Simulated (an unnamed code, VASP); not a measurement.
One calculation of MoH3, two programs

```
H Mo
1.0
     3.53085    0.00000    0.00000
     0.00000    3.53085    0.00000
     0.00000    0.00000    3.53085
H Mo
3 1
Cartesian
  1.7654 0.0000 0.0000
  0.0000 1.7654 0.0000
  0.0000 0.0000 1.7654
  0.0000 0.0000 0.0000
```

Change from the starting cell: species swapped into the TaF3 type (Pm-3m, No. 221).

Alike in both runs: functional PBE; k mesh 6 × 6 × 6; occupations gaussian, width 0.1 eV; no spin polarisation.

The unnamed code relaxed the structure, and its values are those at the end. VASP's run is a single point on that final structure, the one shown.

|  | VASP | unnamed code |
| --- | --- | --- |
| version | VASP 6.6.1 | unnamed code |
| potentials or method | VASP PAW PBE potentials, release 64 (H, Mo_sv) | scalar-relativistic, plane waves, PAW |
| plane-wave cutoff (eV) | 520 | 420 |
| valence electrons in the cell | 17 | 17 |

```tsv
	VASP	unnamed code	unnamed code less VASP
gap on the k mesh at the Fermi level (eV)	none	none	-
pressure (GPa)	-0.3	-0.2	+0.05
```

A gap of «none» marks a metal or a gap that the smearing closes.

Run times:

|  | unnamed code | VASP |
| --- | --- | --- |
| wall time | 6.4 s | not given |
| run on | 1 thread | 1 core |
| processor | Intel Xeon at 2.7 GHz | AMD EPYC 9R45 (Zen 5) |
| launch command | `dft run input.yaml --threads 1 --pin off --max-ram 2560MiB --backend cpu --events-out ev --progress --plain --runs-dir out` | `mpirun -np 1 vasp_std > vasp.out` |

Each time is that of a single run on a host shared with other jobs, which can slow it. The unnamed code's time covers its whole relaxation, of 4 steps. The unnamed code was a development build. These times show the scale of the cost.
